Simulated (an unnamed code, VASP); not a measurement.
TaN: VASP beside the unnamed code

```
Ta N
1.0
    -0.25784    2.06642    2.06642
     2.06642   -0.25784    2.06642
     2.06642    2.06642   -0.25784
Ta N
1 1
Direct
  0.50000 0.50000 0.50000
  0.00000 0.00000 0.00000
```

Alike in both runs: task single point; functional PBEsol; k mesh 20 × 20 × 20; occupations gaussian, width 0.15 eV; no spin polarisation.

```csv
,VASP,unnamed code
version,VASP 6.6.1,unnamed code
potentials or method,"VASP PAW PBE potentials, release 64 (Ta_sv_GW, N)","scalar-relativistic, plane waves, PAW"
plane-wave cutoff (eV),700,520
valence electrons in the cell,18,18
```

|  | VASP | unnamed code | unnamed code less VASP |
| --- | --- | --- | --- |
| gap on the k mesh at the Fermi level (eV) | none | none | - |
| pressure (GPa) | 1.0 | 0.7 | -0.23 |
| traceless stress, the component that is largest in VASP (GPa) | 11.00 | 11.08 | +0.082 |

VASP's potentials were made for PBE, not for PBEsol, and the unnamed code warns of the same on its side. A gap of «none» marks a metal or a gap that the smearing closes.

Neither program's run includes spin-orbit coupling.

Cost of the runs:

- unnamed code: 5.6 s of wall time on 1 thread of an AMD EPYC 9R45 (Zen 5), started by `dft run input.yaml --threads 1 --pin off --max-ram 2048MiB --backend cpu --events-out ev --progress --plain --runs-dir out`.

Each time is that of a single run on a shared host, so it is rough. A run may also have computed things that aren't shown. The unnamed code was a development build. These times show the scale of the cost.
